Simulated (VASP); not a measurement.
# Ta2Al5 (C2/m) in VASP: further runs

Runs on Ta2Al5. Level: PBE. Tasks: relaxation of cell and atoms, single point.

Program: VASP 6.6.1. These are calculated values, not measurements. Logs are shortened: lines on timing, memory, paths and dates and some standing lists are left out, and cuts for length are marked.

## (1) The cell of the first run

The structure is monoclinic, space group C2/m (No. 12). The conventional cell has a = 8.790 Å, b = 3.930 Å, c = 6.210 Å, α = 90.00°, β = 98.13°, γ = 90.00°. Ta (site symmetry m) has 1 Ta at 2.78 Å and 11 Al at 2.78 Å within 3.7 Å. Al (site symmetry m) has 7 Al at 2.78 Å and 5 Ta at 2.78 Å within 3.7 Å. Al (site symmetry m) has 8 Al at 2.78 Å and 4 Ta at 2.78 Å within 3.7 Å. Within 3.7 Å of Al (site symmetry 2/m) lie 8 Al at 2.78 Å and 4 Ta at 2.78 Å.

## (2) Relaxation of cell and atoms, PBE

Contents of INCAR:

```
SYSTEM = Ta2Al5
ALGO = Fast ; EDIFF = 1E-6
EDIFFG = -0.08 ; ENCUT = 600
GGA = PE ; IBRION = 2
ISIF = 3 ; ISMEAR = 0
LASPH = .True. ; LCHARG = .False.
LREAL = .False. ; LWAVE = .False.
NELM = 60 ; NSW = 36
PREC = Accurate ; SIGMA = 0.2
```

Contents of KPOINTS:

```
k-points
0
Gamma
  5 5 3
  0 0 0
```

Contents of POSCAR:

```
Ta2Al5
1.0
    4.3950000000     -1.9650000000      0.0000000000
    4.3950000000      1.9650000000      0.0000000000
   -0.8782156400      0.0000000000      6.1475879200
Ta Al
2 5
Direct
    0.4286000000      0.4286000000      0.2857000000
    0.5714000000      0.5714000000      0.7143000000
    0.8571000000      0.8571000000      0.5714000000
    0.7143000000      0.7143000000      0.1429000000
    0.1429000000      0.1429000000      0.4286000000
    0.2857000000      0.2857000000      0.8571000000
    0.0000000000      0.0000000000      0.0000000000
```

Potentials or basis: VASP PAW PBE potentials, release 64 (Ta_pv, Al).

Command:

```bash
$ cat potpaw_PBE.64/Ta_pv/POTCAR potpaw_PBE.64/Al/POTCAR > POTCAR
$ mpirun -np 1 vasp_std > vasp.out
```

OUTCAR:

```text
SYSTEM = Ta2Al5
   EDIFF = 1E-6
   EDIFFG = -0.08
   ENCUT = 600
   GGA = PE
   IBRION = 2
   ISIF = 3
   ISMEAR = 0
   LASPH = .True.
   LREAL = .False.
   NELM = 60
   NSW = 36
   PREC = Accurate

 ion  position               nearest neighbor table
   1  0.429  0.429  0.286-   2 2.78   6 2.78   7 2.78   7 2.78   3 2.78   3 2.78   4 2.78   4 2.78
                             4 2.78   5 2.78   5 2.78   5 2.78
   2  0.571  0.571  0.714-   1 2.78   4 2.78   7 2.78   7 2.78   5 2.78   5 2.78   6 2.78   6 2.78
                             6 2.78   3 2.78   3 2.78   3 2.78
   3  0.857  0.857  0.571-   4 2.78   7 2.78   6 2.78   6 2.78   1 2.78   1 2.78   5 2.78   5 2.78
                             2 2.78   2 2.78   2 2.78   5 2.78
   4  0.714  0.714  0.143-   3 2.78   2 2.78   5 2.78   5 2.78   6 2.78   6 2.78   1 2.78   1 2.78
                             1 2.78   7 2.78   7 2.78   7 2.78
   5  0.143  0.143  0.429-   6 2.78   7 2.78   4 2.78   4 2.78   2 2.78   2 2.78   3 2.78   3 2.78
                             1 2.78   1 2.78   1 2.78   3 2.78
   6  0.286  0.286  0.857-   5 2.78   1 2.78   3 2.78   3 2.78   4 2.78   4 2.78   2 2.78   2 2.78
                             2 2.78   7 2.78   7 2.78   7 2.78
   7  0.000  0.000  0.000-   3 2.78   5 2.78   2 2.78   2 2.78   1 2.78   1 2.78   4 2.78   6 2.78
                             4 2.78   6 2.78   4 2.78   6 2.78

  LATTYP: Found a base centered monoclinic cell.
 ALAT       =     8.7900000000
 B/A-ratio  =     0.4470989761
 C/A-ratio  =     0.7064846411
 COS(beta)  =    -0.1414195879

  Lattice vectors:

 A1 = (   4.3950000000,  -1.9650000000,   0.0000000000)
 A2 = (   4.3950000000,   1.9650000000,   0.0000000000)
 A3 = (  -0.8782156400,   0.0000000000,   6.1475879200)

Analysis of symmetry for initial positions (statically):
=====================================================================
 Subroutine PRICEL returns:
 Original cell was already a primitive cell.

 Routine SETGRP: Setting up the symmetry group for a
 base centered monoclinic supercell.

 Subroutine GETGRP returns: Found  4 space group operations
 (whereof  4 operations were pure point group operations)
 out of a pool of  4 trial point group operations.

The static configuration has the point symmetry C_2h.

Analysis of symmetry for dynamics (positions and initial velocities):
=====================================================================
 Subroutine PRICEL returns:
 Original cell was already a primitive cell.

 Routine SETGRP: Setting up the symmetry group for a
 base centered monoclinic supercell.

 Subroutine GETGRP returns: Found  4 space group operations
 (whereof  4 operations were pure point group operations)
 out of a pool of  4 trial point group operations.

The dynamic configuration has the point symmetry C_2h.

 Subroutine INISYM returns: Found  4 space group operations
 (whereof  4 operations are pure point group operations),
 and found     1 'primitive' translations

----------------------------------------------------------------------------------------

                                     Primitive cell

  volume of cell :     106.1833

  direct lattice vectors                    reciprocal lattice vectors
     4.395000000 -1.965000000  0.000000000     0.113765643 -0.254452926  0.016252027
     4.395000000  1.965000000  0.000000000     0.113765643  0.254452926  0.016252027
    -0.878215640  0.000000000  6.147587920     0.000000000  0.000000000  0.162665425

  length of vectors
     4.814275646  4.814275646  6.209999996     0.279200719  0.279200719  0.162665425

  position of ions in fractional coordinates (direct lattice)
     0.428600000  0.428600000  0.285700000
     0.571400000  0.571400000  0.714300000
     0.857100000  0.857100000  0.571400000
     0.714300000  0.714300000  0.142900000
     0.142900000  0.142900000  0.428600000
     0.285700000  0.285700000  0.857100000
     0.000000000  0.000000000  0.000000000

  ion indices of the primitive-cell ions
   primitive index   ion index
                 1           1
                 2           2
                 3           3
                 4           4
                 5           5
                 6           6
                 7           7

----------------------------------------------------------------------------------------

 KPOINTS: k-points

Automatic generation of k-mesh.
 Grid dimensions read from file:
 generate k-points for:    5    5    3

 Generating k-lattice:

  Cartesian coordinates                     Fractional coordinates (reciprocal lattice)
     0.022753129 -0.050890585  0.003250405     0.200000000  0.000000000 -0.000000000
     0.022753129  0.050890585  0.003250405     0.000000000  0.200000000 -0.000000000
     0.000000000  0.000000000  0.054221808     0.000000000  0.000000000  0.333333333

  Length of vectors
     0.055840144  0.055840144  0.054221808

  Shift w.r.t. Gamma in fractional coordinates (k-lattice)
     0.000000000  0.000000000  0.000000000

 Subroutine IBZKPT returns following result:
 ===========================================

 Found     24 irreducible k-points:

 Following reciprocal coordinates:
            Coordinates               Weight
  0.000000  0.000000  0.000000      1.000000
  0.200000  0.000000 -0.000000      4.000000
  0.400000  0.000000  0.000000      4.000000
  0.200000  0.200000 -0.000000      2.000000
  0.400000  0.200000 -0.000000      4.000000
 -0.400000  0.200000  0.000000      4.000000
[... 16 lines left out ...]
 -0.200000 -0.400000  0.333333      4.000000
 -0.200000 -0.200000  0.333333      2.000000
   k-points           NKPTS =     24   k-points in BZ     NKDIM =     24   number of bands    NBANDS=     22
   number of dos      NEDOS =    301   number of ions     NIONS =      7
   total plane-waves  NPLWV =  80000
   dimension x,y,z NGX =    40 NGY =   40 NGZ =   50
   dimension x,y,z NGXF=    80 NGYF=   80 NGZF=  100
   ions per type =               2   5
   NGX,Y,Z   is equivalent  to a cutoff of  13.81, 13.81, 13.39 a.u.
   NGXF,Y,Z  is equivalent  to a cutoff of  27.63, 27.63, 26.77 a.u.
 SYSTEM =  Ta2Al5
   PREC   = accura    normal or accurate (medium, high low for compatibility)
   ISTART =      0    job   : 0-new  1-cont  2-samecut
   ICHARG =      2    charge: 1-file 2-atom 10-const
   ISPIN  =      1    spin polarized calculation?
   LNONCOLLINEAR =      F non collinear calculations
   LSORBIT =      F    spin-orbit coupling
   LASPH  =      T    aspherical Exc in radial PAW
   ENCUT  =  600.0 eV  44.10 Ry    6.64 a.u.   9.62  9.62 12.40*2*pi/ulx,y,z
   NELM   =     60;   NELMIN=  2; NELMDL= -5     # of ELM steps
   EDIFF  = 0.1E-05   stopping-criterion for ELM
   LREAL  =      F    real-space projection
   EDIFFG = -.8E-01   stopping-criterion for IOM
   NSW    =     36    number of steps for IOM
   IBRION =      2    ionic relax: 0-MD 1-quasi-New 2-CG
   NFREE  =      1    steps in history (QN), initial steepest desc. (CG)
   ISIF   =      3    stress and relaxation
   ISYM   =      2    0-nonsym 1-usesym 2-fastsym
   POTIM  = 0.5000    time-step for ionic-motion
   TEBEG  =    0.0;   TEEND  =   0.0 temperature during run
   PSTRESS=    0.0 pullay stress
   NELECT =      37.0000    total number of electrons
   NUPDOWN=      -1.0000    fix difference up-down
   EMIN   =  10.00;   EMAX   =-10.00  energy-range for DOS
   EFERMI =   0.00;   METHOD = LEGACY
   ISMEAR =     0;   SIGMA  =   0.20  broadening in eV -4-tet -1-fermi 0-gaus
   EFERMI_NEDOS =   21; number of points for ismear=-14 and -15
   IALGO  =     68    algorithm
   IMIX   =      4    mixing-type and parameters
     AMIX     =   0.40;   BMIX     =  1.00
     AMIX_MAG =   1.60;   BMIX_MAG =  1.00
  volume/ion in A,a.u.               =      15.17       102.37
  Fermi-wavevector in a.u.,A,eV,Ry     =   1.152011  2.176985 18.056695  1.327130
  Thomas-Fermi vector in A             =   2.288665
   LORBIT       =      0    0 simple, 1 ext, 2 COOP (PROOUT), +10 PAW based schemes
   GGA     = PE    functional components
   LHFCALC =     F    Hartree Fock is set to
   AEXX    =    0.0000 exact exchange contribution
   IVDW    =     0    specifies the selected vdW correction
   LEPSILON=     F    determine dielectric tensor
   LRPA    =     F    only Hartree local field effects (RPA)
 conjugate gradient relaxation of ions
 non-spin polarized calculation
 RMM-DIIS sequential band-by-band and
 Gauss-broadening in eV      SIGMA  =   0.20
  energy-cutoff  :      600.00
  volume of cell :      106.18
 maximum number of plane-waves:      3562
   NGX = 19   NGY = 19   NGZ = 25

--------------------------------------- Ionic step        1  -------------------------------------------

 number of electron      36.9999999 magnetization

 Free energy of the ion-electron system (eV)
  ---------------------------------------------------
  ext. energy  EPLUGINS =         0.00000000
  ---------------------------------------------------
  free energy    TOTEN  =       -43.29183191 eV

  energy without entropy =      -43.23662145  energy(sigma->0) =      -43.26422668

------------------------ aborting loop because EDIFF is reached ----------------------------------------

  FORCE on cell =-STRESS in cart. coord.  units (eV):
  Direction    XX          YY          ZZ          XY          YZ          ZX
  --------------------------------------------------------------------------------------
  -------------------------------------------------------------------------------------
  Total       14.0144008      2.5032488      6.1906333      0.0000000      0.0000000      1.7111077
  in kB      211.4603460     37.7709939     93.4091636      0.0000000      0.0000000     25.8185442
  external PRESSURE =     114.2135012 kB  Pullay stress =       0.0000000 kB
[... 272 lines left out ...]
  energy  without entropy=      -43.9168551929  energy(sigma->0) =      -43.94458171

--------------------------------------- Ionic step        8  -------------------------------------------

 number of electron      36.9999999 magnetization

 Free energy of the ion-electron system (eV)
  ---------------------------------------------------
  ext. energy  EPLUGINS =         0.00000000
  ---------------------------------------------------
  free energy    TOTEN  =       -43.97372970 eV

  energy without entropy =      -43.91820295  energy(sigma->0) =      -43.94596632

 E-fermi :   7.4996     XC(G=0): -11.1001

 val. band max:        7.4845420160   @ k =   0.4000   0.4000   0.3333
 cond. band min:       7.5050625516   @ k =  -0.4000   0.4000   0.3333
 fundamental gap:      0.0205205356
 Fermi energy:         7.4995831163

 k-point     1 :       0.0000    0.0000    0.0000
  band No.  band energies     occupation
      1     -26.7916      2.00000
      2     -26.7564      2.00000
      3     -26.7168      2.00000
      4     -26.6552      2.00000
      5     -26.5986      2.00000
      6     -26.4147      2.00000
[... 623 lines left out ...]
  FREE ENERGIE OF THE ION-ELECTRON SYSTEM (eV)
  ---------------------------------------------------
  free  energy   TOTEN  =       -43.9737296951 eV

  energy  without entropy=      -43.9182029494  energy(sigma->0) =      -43.94596632

 reached required accuracy - stopping structural energy minimisation
```

It took 13 min on 1 thread of Intel Xeon Platinum 8259CL at 2.50GHz (Skylake/Cascade Lake), shared host; peak memory 0.31 GiB.

Results:

```
Free energy                           : -43.9737 eV
Relaxed volume                        : 16.28 Å³/atom
Relaxed cell                          : a = 5.116 Å, b = 5.116 Å, c = 6.308 Å, α = 95.96°, β = 95.96°, γ = 44.01°
Space group after relaxing (to 0.1 Å) : C2/m (No. 12)
Energy gained by relaxing             : 97.4 meV/atom
Ionic steps                           : 8
Pressure after relaxing               : -0.2 GPa
Largest force after relaxing          : 0.058 eV/Å
Band gap on the k mesh                : zero (an odd number of electrons rules out a gap without spin polarisation)
```

Forces on the atoms (eV/Å):
```
Ta   0.042  0.000  0.040
Ta  -0.042  0.000 -0.040
Al  -0.011  0.000  0.024
Al   0.038  0.000 -0.008
Al   0.011  0.000 -0.024
Al  -0.038  0.000  0.008
Al   0.000  0.000  0.000
```

Stress tensor (GPa, compression positive):
```
-0.10  0.00 -0.09
 0.00 -0.14  0.00
-0.09  0.00 -0.46
```

The path:
```csv
step,energy change (eV),largest force (eV/Å),pressure (GPa),volume (Å³)
1,0.0000,1.1507,11.42,106.18
2,-0.3506,0.3030,-9.15,123.49
3,-0.5366,0.4508,-2.85,116.60
4,-0.6713,0.1943,-0.50,114.31
5,-0.6727,0.1953,-0.20,114.07
6,-0.6795,0.1245,0.13,113.70
7,-0.6805,0.0824,0.35,113.48
8,-0.6819,0.0579,-0.23,113.99
```

Final structure:
```xyz
7
Lattice="4.7426 -1.9169 0.0897 4.7426 1.9169 0.0897 -0.8247 0.0000 6.2538" Properties=species:S:1:pos:R:3 pbc="T T T"
Ta    3.8861    0.0000    1.8332
Ta    4.7743    0.0000    4.6000
Al    7.6292    0.0000    3.7435
Al    6.6889    0.0000    1.0344
Al    1.0312    0.0000    2.6897
Al    1.9716    0.0000    5.3987
Al   -0.8247    0.0000    6.2538
```

Levels at points of the mesh, in eV from the Fermi level:
| k point | band 17 | band 18 | band 19 | band 20 | band 21 | band 22 |
| --- | --- | --- | --- | --- | --- | --- |
| (0.00, 0.00, 0.00) | -0.92 | -0.81 | -0.11 | 0.44 | 0.87 | 2.47 |

Caveat: spin-orbit coupling is left out, which moves the levels of the heavy elements; the relaxation stopped at a loose force limit of 0.08 eV/Å, so its end isn't a converged minimum.

## (3) Single point, PBE

This run uses another cell than the first one, of 16.26 Å³/atom.

Contents of INCAR:

```
ALGO = Fast ; EDIFF = 1E-7
ENCUT = 520 ; GGA = PE
ISIF = 2 ; ISMEAR = 0
LASPH = True ; LCHARG = False
LREAL = False ; LWAVE = False
NBANDS = 28 ; NELM = 100
PREC = Accurate ; SIGMA = 0.1
```

Contents of KPOINTS:

```
k-points
0
Gamma
  10 10 6
```

Contents of POSCAR:

```
Ta2Al5
1.0
    4.7516960917     -1.9185118725      0.0108160663
    4.7516960917      1.9185118725      0.0108160663
   -0.7109121509      0.0000000000      6.2415201678
Ta Al
2 5
Direct
    0.4347460958      0.4347460958      0.2812122952
    0.5652539042      0.5652539042      0.7187877048
    0.8543863694      0.8543863694      0.5752250483
    0.7184170212      0.7184170212      0.1446731166
    0.1456136306      0.1456136306      0.4247749517
    0.2815829788      0.2815829788      0.8553268834
    0.0000000000      0.0000000000      0.0000000000
```

Potentials or basis: VASP PAW PBE potentials, release 64 (Ta_pv, Al).

Command:

```bash
$ cat potpaw_PBE.64/Ta_pv/POTCAR potpaw_PBE.64/Al/POTCAR > POTCAR
$ mpirun -np 1 vasp_std > vasp.out
```

It took 13 min on 1 thread of Intel Xeon Platinum 8259CL at 2.50GHz (Skylake/Cascade Lake), shared host; peak memory 0.58 GiB.

The run converged. Its results:

- Free energy: -43.9274 eV
- Pressure: 0.0 GPa
- Largest force: 0.005 eV/Å
- Band gap on the k mesh: zero (an odd number of electrons rules out a gap without spin polarisation)

Forces on the atoms (eV/Å):
```
Ta  -0.005  0.000  0.001
Ta   0.005  0.000 -0.001
Al   0.002  0.000  0.002
Al   0.000  0.000  0.004
Al  -0.002  0.000 -0.002
Al   0.000  0.000 -0.004
Al   0.000  0.000  0.000
```

Levels at points of the mesh, in eV from the Fermi level:
| k point | band 17 | band 18 | band 19 | band 20 | band 21 | band 22 |
| --- | --- | --- | --- | --- | --- | --- |
| (0.00, 0.00, 0.00) | -0.96 | -0.83 | -0.10 | 0.43 | 0.87 | 2.45 |
| (0.50, 0.00, 0.00) | -1.80 | -0.74 | 0.52 | 0.62 | 1.01 | 1.71 |
| (0.50, 0.50, 0.00) | -0.49 | -0.15 | 0.03 | 0.72 | 1.03 | 1.40 |
| (0.00, 0.00, 0.50) | -1.28 | -0.78 | -0.05 | 0.27 | 1.49 | 2.21 |
| (0.50, 0.00, 0.50) | -1.38 | -0.39 | -0.28 | 0.74 | 1.76 | 2.08 |
| (0.50, 0.50, 0.50) | -1.05 | -0.58 | -0.15 | 0.20 | 1.44 | 1.99 |

Caveat: spin-orbit coupling is left out, which moves the levels of the heavy elements.

## (4) Single point, PBE

This run uses another cell than the first one, of 16.28 Å³/atom.

Contents of INCAR:

```
ALGO = Normal
EDIFF = 1E-6
ENCUT = 500
GGA = PE
GGA_COMPAT = False
ISIF = 2
ISMEAR = 0
LASPH = True
LCHARG = False
LREAL = False
LWAVE = False
NBANDS = 28
NELM = 120
PREC = Accurate
SIGMA = 0.1
```

Contents of KPOINTS:

```
k-points
0
Gamma
  6 6 4
```

Contents of POSCAR:

```
Ta2Al5
1.0
    4.7456816536     -1.9149102147      0.0000000000
    4.7456816536      1.9149102147      0.0000000000
   -0.7242824779      0.0000000000      6.2691431527
Ta Al
2 5
Direct
    0.4339086227      0.4339086227      0.2819848996
    0.5660913773      0.5660913773      0.7180151004
    0.8537592642      0.8537592642      0.5757270286
    0.7178582967      0.7178582967      0.1439693162
    0.1462407358      0.1462407358      0.4242729714
    0.2821417033      0.2821417033      0.8560306838
    0.0000000000      0.0000000000      0.0000000000
```

Command:

```bash
$ cat potpaw_PBE.64/Ta_pv/POTCAR potpaw_PBE.64/Al/POTCAR > POTCAR
$ mpirun -np 1 vasp_std > vasp.out
```

It took 2.2 min on 1 thread of Intel Xeon 8481C, shared host; peak memory 0.33 GiB.

It converged, with:

| Item | Value |
| --- | --- |
| Free energy | -43.9193 eV |
| Pressure | -0.2 GPa |
| Largest force | 0.099 eV/Å |
| Band gap on the k mesh | zero (an odd number of electrons rules out a gap without spin polarisation) |

Forces in eV/Å, atoms in the order of the input:
```
Ta   0.098  0.000 -0.010
Ta  -0.098  0.000  0.010
Al   0.035  0.000 -0.025
Al   0.024  0.000  0.014
Al  -0.035  0.000  0.025
Al  -0.024  0.000 -0.014
Al   0.000  0.000  0.000
```

Stress tensor (GPa, compression positive):
```
 0.34  0.00  0.04
 0.00 -0.06  0.00
 0.04  0.00 -0.87
```

Levels at points of the mesh, in eV from the Fermi level:
```
           k point  band 16  band 17  band 18  band 19  band 20  band 21  band 22  band 23
(0.00, 0.00, 0.00)    -1.33    -0.94    -0.82    -0.10     0.43     0.82     2.43     2.78
(0.50, 0.00, 0.00)    -1.90    -1.78    -0.75     0.54     0.65     0.96     1.75     2.30
(0.50, 0.50, 0.00)    -0.74    -0.51    -0.12     0.05     0.63     1.05     1.40     2.79
(0.00, 0.00, 0.50)    -1.65    -1.28    -0.81    -0.03     0.30     1.40     2.24     2.73
(0.50, 0.00, 0.50)    -1.49    -1.37    -0.43    -0.27     0.70     1.80     2.10     2.30
(0.50, 0.50, 0.50)    -1.15    -1.04    -0.62    -0.13     0.21     1.45     1.93     2.90
```

Caveat: spin-orbit coupling is left out, which moves the levels of the heavy elements.

## (5) Overview

| task | cell | k mesh | cutoff (eV) | smearing | gap on the mesh (eV) | pressure (GPa) | largest force (eV/Å) |
| --- | --- | --- | --- | --- | --- | --- | --- |
| relaxation of cell and atoms | relaxed from a = 4.814, b = 4.814, c = 6.210 Å, angles 97.4, 97.4, 48.2°, 7 atoms, atomic positions A | 5 × 5 × 3 | 600 | gaussian 0.2 eV | none | -0.2 | 0.06 |
| single point | a = 5.124, b = 5.124, c = 6.282 Å, angles 95.9, 95.9, 44.0°, 7 atoms, atomic positions B | 10 × 10 × 6 | 520 | gaussian 0.1 eV | none | 0.0 | - |
| single point | a = 5.117, b = 5.117, c = 6.311 Å, angles 96.1, 96.1, 43.9°, 7 atoms, atomic positions C | 6 × 6 × 4 | 500 | gaussian 0.1 eV | none | -0.2 | 0.10 |

Alike in all rows: level PBE; potentials or basis VASP PAW PBE potentials, release 64 (Ta_pv, Al); no spin polarisation.

Caveats: spin-orbit coupling is left out, which moves the levels of the heavy elements; the relaxation stopped at a loose force limit of 0.08 eV/Å, so its end isn't a converged minimum (at least some runs).

Total energies depend on the potentials used, so only differences within one code and one set of settings carry meaning.

The gap in the log of VASP goes by the Fermi energy; the results here count the filled bands.